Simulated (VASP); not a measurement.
# HfO2 (Fm-3m) in VASP: relaxation of cell and atoms with LDA

Aim: the relaxation of cell and atoms of HfO2 with LDA.

Everything below comes from runs of VASP 6.6.1. Logs are shortened: lines on timing, memory, paths and dates and some standing lists are left out, and cuts for length are marked.

### Step 1. The cell of the first run

It takes space group Fm-3m (No. 225, cubic). Conventional cell: a = 5.032 Å, b = 5.032 Å, c = 5.032 Å, α = 90.00°, β = 90.00°, γ = 90.00°. Within 2.9 Å of Hf (site symmetry m-3m) lie 8 O at 2.18 Å. O (site symmetry -43m) has 4 Hf at 2.18 Å and 6 O at 2.52 Å within 2.9 Å.

### Step 2. Relaxation of cell and atoms, LDA

Contents of INCAR:

```
PREC     = Accurate       # precision mode
ENCUT    = 600            # plane-wave cutoff, eV
EDIFF    = 1E-7           # SCF threshold, eV
ISMEAR   = 0              # smearing method
SIGMA    = 0.02           # smearing width, eV
LREAL    = F              # projectors in reciprocal space
LASPH    = T              # aspherical terms in the spheres
NELM     = 120            # most SCF steps
ALGO     = Normal         # electronic algorithm
ISIF     = 3              # what is computed and relaxed
LWAVE    = F              # write WAVECAR
LCHARG   = F              # write CHGCAR
IBRION   = 2              # ionic algorithm
NSW      = 100            # ionic steps
EDIFFG   = -0.002         # ionic threshold
GGA_COMPAT= F            
NELMIN   = 4
```

Contents of KPOINTS:

```
Automatic mesh
0
Gamma
  6 6 6
```

Contents of POSCAR:

```
HfO2
1.0
    0.0000000000      2.5160796100      2.5160796100
    2.5160796100      0.0000000000      2.5160796100
    2.5160796100      2.5160796100      0.0000000000
Hf O
1 2
Direct
    0.0000000000      0.0000000000      0.0000000000
    0.7500000000      0.7500000000      0.7500000000
    0.2500000000      0.2500000000      0.2500000000
```

Potentials or basis: VASP PAW LDA potentials, release 64 (Hf_pv, O).

Command:

```sh
cat potpaw_LDA.64/Hf_pv/POTCAR potpaw_LDA.64/O/POTCAR > POTCAR
mpirun -np 1 vasp_std > vasp.out
```

OUTCAR:

```text
PREC = Accurate
   ENCUT = 600
   EDIFF = 1E-7
   ISMEAR = 0
   LREAL = F
   LASPH = T
   NELM = 120
   ISIF = 3
   IBRION = 2
   NSW = 100
   EDIFFG = -0.002
   NELMIN = 4

 ion  position               nearest neighbor table
   1  0.000  0.000  0.000-   2 2.18   2 2.18   2 2.18   2 2.18   3 2.18   3 2.18   3 2.18   3 2.18

   2  0.750  0.750  0.750-   1 2.18   1 2.18   1 2.18   1 2.18
   3  0.250  0.250  0.250-   1 2.18   1 2.18   1 2.18   1 2.18

  LATTYP: Found a face centered cubic cell.
 ALAT       =     5.0321592200

  Lattice vectors:

 A1 = (   0.0000000000,   2.5160796100,   2.5160796100)
 A2 = (   2.5160796100,   0.0000000000,   2.5160796100)
 A3 = (   2.5160796100,   2.5160796100,   0.0000000000)

Analysis of symmetry for initial positions (statically):
=====================================================================
 Subroutine PRICEL returns:
 Original cell was already a primitive cell.

 Routine SETGRP: Setting up the symmetry group for a
 face centered cubic supercell.

 Subroutine GETGRP returns: Found 48 space group operations
 (whereof 48 operations were pure point group operations)
 out of a pool of 48 trial point group operations.

The static configuration has the point symmetry O_h .

Analysis of symmetry for dynamics (positions and initial velocities):
=====================================================================
 Subroutine PRICEL returns:
 Original cell was already a primitive cell.

 Routine SETGRP: Setting up the symmetry group for a
 face centered cubic supercell.

 Subroutine GETGRP returns: Found 48 space group operations
 (whereof 48 operations were pure point group operations)
 out of a pool of 48 trial point group operations.

The dynamic configuration has the point symmetry O_h .

 Subroutine INISYM returns: Found 48 space group operations
 (whereof 48 operations are pure point group operations),
 and found     1 'primitive' translations

----------------------------------------------------------------------------------------

                                     Primitive cell

  volume of cell :      31.8569

  direct lattice vectors                    reciprocal lattice vectors
     0.000000000  2.516079610  2.516079610    -0.198721852  0.198721852  0.198721852
     2.516079610  0.000000000  2.516079610     0.198721852 -0.198721852  0.198721852
     2.516079610  2.516079610  0.000000000     0.198721852  0.198721852 -0.198721852

  length of vectors
     3.558273908  3.558273908  3.558273908     0.344196344  0.344196344  0.344196344

  position of ions in fractional coordinates (direct lattice)
     0.000000000  0.000000000  0.000000000
     0.750000000  0.750000000  0.750000000
     0.250000000  0.250000000  0.250000000

  ion indices of the primitive-cell ions
   primitive index   ion index
                 1           1
                 2           2
                 3           3

----------------------------------------------------------------------------------------

 KPOINTS: Automatic mesh

Automatic generation of k-mesh.
 Grid dimensions read from file:
 generate k-points for:    6    6    6

 Generating k-lattice:

  Cartesian coordinates                     Fractional coordinates (reciprocal lattice)
    -0.033120309  0.033120309  0.033120309     0.166666667  0.000000000  0.000000000
     0.033120309 -0.033120309  0.033120309     0.000000000  0.166666667  0.000000000
     0.033120309  0.033120309 -0.033120309     0.000000000  0.000000000  0.166666667

  Length of vectors
     0.057366057  0.057366057  0.057366057

  Shift w.r.t. Gamma in fractional coordinates (k-lattice)
     0.000000000  0.000000000  0.000000000

 Subroutine IBZKPT returns following result:
 ===========================================

 Found     16 irreducible k-points:

 Following reciprocal coordinates:
            Coordinates               Weight
  0.000000  0.000000  0.000000      1.000000
  0.166667  0.000000  0.000000      8.000000
  0.333333  0.000000  0.000000      8.000000
  0.500000  0.000000  0.000000      4.000000
  0.166667  0.166667  0.000000      6.000000
  0.333333  0.166667  0.000000     24.000000
[... 8 lines left out ...]
 -0.333333  0.333333  0.166667     24.000000
 -0.333333  0.500000  0.166667     12.000000
   k-points           NKPTS =     16   k-points in BZ     NKDIM =     16   number of bands    NBANDS=     15
   number of dos      NEDOS =    301   number of ions     NIONS =      3
   total plane-waves  NPLWV =  21952
   dimension x,y,z NGX =    28 NGY =   28 NGZ =   28
   dimension x,y,z NGXF=    56 NGYF=   56 NGZF=   56
   ions per type =               1   2
   NGX,Y,Z   is equivalent  to a cutoff of  13.08, 13.08, 13.08 a.u.
   NGXF,Y,Z  is equivalent  to a cutoff of  26.16, 26.16, 26.16 a.u.
 SYSTEM =  unknown system
   PREC   = accura    normal or accurate (medium, high low for compatibility)
   ISTART =      0    job   : 0-new  1-cont  2-samecut
   ICHARG =      2    charge: 1-file 2-atom 10-const
   ISPIN  =      1    spin polarized calculation?
   LNONCOLLINEAR =      F non collinear calculations
   LSORBIT =      F    spin-orbit coupling
   LASPH  =      T    aspherical Exc in radial PAW
   ENCUT  =  600.0 eV  44.10 Ry    6.64 a.u.   7.11  7.11  7.11*2*pi/ulx,y,z
   NELM   =    120;   NELMIN=  4; NELMDL= -5     # of ELM steps
   EDIFF  = 0.1E-06   stopping-criterion for ELM
   LREAL  =      F    real-space projection
   EDIFFG = -.2E-02   stopping-criterion for IOM
   NSW    =    100    number of steps for IOM
   IBRION =      2    ionic relax: 0-MD 1-quasi-New 2-CG
   NFREE  =      1    steps in history (QN), initial steepest desc. (CG)
   ISIF   =      3    stress and relaxation
   ISYM   =      2    0-nonsym 1-usesym 2-fastsym
   POTIM  = 0.5000    time-step for ionic-motion
   TEBEG  =    0.0;   TEEND  =   0.0 temperature during run
   PSTRESS=    0.0 pullay stress
   NELECT =      22.0000    total number of electrons
   NUPDOWN=      -1.0000    fix difference up-down
   EMIN   =  10.00;   EMAX   =-10.00  energy-range for DOS
   EFERMI =   0.00;   METHOD = LEGACY
   ISMEAR =     0;   SIGMA  =   0.02  broadening in eV -4-tet -1-fermi 0-gaus
   EFERMI_NEDOS =   21; number of points for ismear=-14 and -15
   IALGO  =     38    algorithm
   IMIX   =      4    mixing-type and parameters
     AMIX     =   0.40;   BMIX     =  1.00
     AMIX_MAG =   1.60;   BMIX_MAG =  1.00
  volume/ion in A,a.u.               =      10.62        71.66
  Fermi-wavevector in a.u.,A,eV,Ry     =   1.447043  2.734514 28.489682  2.093933
  Thomas-Fermi vector in A             =   2.565043
   LORBIT       =      0    0 simple, 1 ext, 2 COOP (PROOUT), +10 PAW based schemes
   GGA     = CA    functional components
   LHFCALC =     F    Hartree Fock is set to
   AEXX    =    0.0000 exact exchange contribution
   IVDW    =     0    specifies the selected vdW correction
   LEPSILON=     F    determine dielectric tensor
   LRPA    =     F    only Hartree local field effects (RPA)
 conjugate gradient relaxation of ions
 non-spin polarized calculation
 Gauss-broadening in eV      SIGMA  =   0.02
  energy-cutoff  :      600.00
  volume of cell :       31.86
 maximum number of plane-waves:      1090
   NGX = 15   NGY = 15   NGZ = 15

--------------------------------------- Ionic step        1  -------------------------------------------

 number of electron      21.9999994 magnetization

 Free energy of the ion-electron system (eV)
  ---------------------------------------------------
  ext. energy  EPLUGINS =         0.00000000
  ---------------------------------------------------
  free energy    TOTEN  =       -33.05392612 eV

  energy without entropy =      -33.05392612  energy(sigma->0) =      -33.05392612

------------------------ aborting loop because EDIFF is reached ----------------------------------------

  FORCE on cell =-STRESS in cart. coord.  units (eV):
  Direction    XX          YY          ZZ          XY          YZ          ZX
  --------------------------------------------------------------------------------------
  -------------------------------------------------------------------------------------
  Total       -1.6771427     -1.6771427     -1.6771427      0.0000000      0.0000000      0.0000000
  in kB      -84.3485227    -84.3485227    -84.3485227      0.0000000      0.0000000      0.0000000
  external PRESSURE =     -84.3485227 kB  Pullay stress =       0.0000000 kB

 VOLUME and BASIS-vectors are now :
 -----------------------------------------------------------------------------
  energy-cutoff  :      600.00
  volume of cell :       31.86
      direct lattice vectors                 reciprocal lattice vectors
     0.000000000  2.516079610  2.516079610    -0.198721852  0.198721852  0.198721852
     2.516079610  0.000000000  2.516079610     0.198721852 -0.198721852  0.198721852
     2.516079610  2.516079610  0.000000000     0.198721852  0.198721852 -0.198721852
[... 149 lines left out ...]
 POSITION                                       TOTAL-FORCE (eV/Angst)
 -----------------------------------------------------------------------------------
      2.49021      2.49021     -0.00000        -0.000000     -0.000000     -0.000000
      3.73532      3.73532      3.73532        -0.000000     -0.000000     -0.000000
      1.24511      1.24511      1.24511         0.000000      0.000000      0.000000
 -----------------------------------------------------------------------------------
    total drift:                                0.000000      0.000000      0.000000

  FREE ENERGIE OF THE ION-ELECTRON SYSTEM (eV)
  ---------------------------------------------------
  free  energy   TOTEN  =       -33.0803902781 eV

  energy  without entropy=      -33.0803902781  energy(sigma->0) =      -33.08039028

--------------------------------------- Ionic step        6  -------------------------------------------

 number of electron      22.0000004 magnetization

 Free energy of the ion-electron system (eV)
  ---------------------------------------------------
  ext. energy  EPLUGINS =         0.00000000
  ---------------------------------------------------
  free energy    TOTEN  =       -33.08039115 eV

  energy without entropy =      -33.08039115  energy(sigma->0) =      -33.08039115

 E-fermi :   4.6198     XC(G=0): -12.5950

 val. band max:        4.5320972522   @ k =   0.5000   0.5000   0.0000
 cond. band min:       8.2687394466   @ k =   0.5000   0.5000   0.0000
 fundamental gap:      3.7366421944
 Fermi energy:         4.6198127520

 k-point     1 :       0.0000    0.0000    0.0000
  band No.  band energies     occupation
      1     -24.7245      2.00000
      2     -24.7245      2.00000
      3     -24.7245      2.00000
      4     -14.2860      2.00000
      5     -10.8443      2.00000
      6      -1.2160      2.00000
      7      -1.2160      2.00000
      8      -1.2160      2.00000
      9       3.8931      2.00000
     10       3.8931      2.00000
     11       3.8931      2.00000
     12       8.3373      0.00000
     13       8.3373      0.00000
     14      10.6551      0.00000
     15      15.5889      0.00000
[... 290 lines left out ...]
 POSITION                                       TOTAL-FORCE (eV/Angst)
 -----------------------------------------------------------------------------------
      2.49006      0.00000      2.49006        -0.000000     -0.000000     -0.000000
      3.73509      3.73509      3.73509         0.000000     -0.000000      0.000000
      1.24503      1.24503      1.24503        -0.000000      0.000000     -0.000000
 -----------------------------------------------------------------------------------
    total drift:                                0.000000      0.000000      0.000000

  FREE ENERGIE OF THE ION-ELECTRON SYSTEM (eV)
  ---------------------------------------------------
  free  energy   TOTEN  =       -33.0803911546 eV

  energy  without entropy=      -33.0803911546  energy(sigma->0) =      -33.08039115

 reached required accuracy - stopping structural energy minimisation
```

Run time: 43 s. Hardware: 1 thread of Intel Xeon 8481C, shared host; peak memory 0.16 GiB.

What came out:

```yaml
Free_energy: -33.0804 eV
Relaxed_volume: 10.29 Å³/atom
Relaxed_cell: a = 3.521 Å, b = 3.521 Å, c = 3.521 Å, α = 60.00°, β = 60.00°, γ = 60.00°
Space_group_after_relaxing_to_0.1_Å: Fm-3m (No. 225)
Energy_gained_by_relaxing: 8.8 meV/atom
Ionic_steps: 6
Pressure_after_relaxing: 0.0 GPa
Band_gap_on_the_k_mesh: 3.74 eV
```

Step by step:
| step | energy change (eV) | largest force (eV/Å) | pressure (GPa) | volume (Å³) |
| --- | --- | --- | --- | --- |
| 1 | 0.0000 | 0.0000 | -8.43 | 31.86 |
| 2 | 0.0485 | 0.0000 | 16.41 | 29.35 |
| 3 | -0.0265 | 0.0000 | -0.13 | 30.89 |
| 4 | -0.0265 | 0.0000 | 0.04 | 30.87 |
| 5 | -0.0265 | 0.0000 | -0.05 | 30.88 |
| 6 | -0.0265 | 0.0000 | 0.00 | 30.88 |

Final structure:
```xyz
3
Lattice="0.0000 2.4901 2.4901 2.4901 0.0000 2.4901 2.4901 2.4901 0.0000" Properties=species:S:1:pos:R:3 pbc="T T T"
Hf    2.4901    0.0000    2.4901
O     3.7351    3.7351    3.7351
O     1.2450    1.2450    1.2450
```

Caveat: spin-orbit coupling is left out, which moves the levels of the heavy elements. A k mesh can miss the band edges.
